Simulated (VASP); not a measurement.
Wanted: the native input for a VASP 6.6.1 run.

- Task: single point
- Functional: PBE
- Potentials or basis: VASP PAW PBE potentials, release 64 (Si, O)
- Cutoff: 600 eV
- k mesh: 6 × 6 × 4
- Occupations: gaussian, width 0.05 eV
- Spin: no spin polarisation
- Dipole correction: no
- Further INCAR settings: ALGO = Normal; EDIFF = 1e-06; NBANDS = 34

The structure of SiO2 lies in POSCAR:

```
SiO2
1.0
    5.0216032327      0.0000000000      0.0000000000
   -2.5108016163      4.3488359672      0.0000000000
    0.0000000000      0.0000000000      5.5097042161
Si O
3 6
Direct
    0.4789236887      0.0045682323      0.3320983369
    0.0022515171      0.4745196507      0.6672753519
    0.5190477309      0.5213644461      0.0006263112
    0.4146258088      0.2656736424      0.2161296360
    0.7597598371      0.1613627067      0.5266650436
    0.8338343285      0.5726463299      0.8733610320
    0.2499719735      0.4015790695      0.7961406140
    0.1687458849      0.7540717867      0.4718972363
    0.5726708192      0.8438724363      0.1158064382
```

This cell differs from its parent crystal: atoms displaced along a vibrational mode.

One way to write it, as run:

INCAR

```
  PREC = Accurate
  ENCUT = 600
  EDIFF = 1E-6
  ISMEAR = 0
  SIGMA = 0.05
  LREAL = False
  LASPH = True
  NELM = 120
  ALGO = Normal
  ISIF = 2
  LWAVE = False
  LCHARG = True
  GGA = PE
  LELF = True
  LVHAR = True
  NBANDS = 34
  GGA_COMPAT = False
```

KPOINTS

```
regular mesh
0
Gamma
  6 6 4
```

Potentials or basis: VASP PAW PBE potentials, release 64 (Si, O).

Run with:

```bash
$ cat potpaw_PBE.64/Si/POTCAR potpaw_PBE.64/O/POTCAR > POTCAR
$ mpirun -np 1 vasp_std > vasp.out
```

Results of the run:

The pressure is -0.6 GPa and the largest force is 0.117 eV/Å. The band gap on the k mesh is 5.61 eV (least direct gap 5.92 eV).

Caveat: the cell differs from its parent crystal (atoms displaced along a vibrational mode).

It took 6.5 min on 1 thread of Oxide Virtual Turin-like Processor (shared host), peak memory 0.4 GiB.
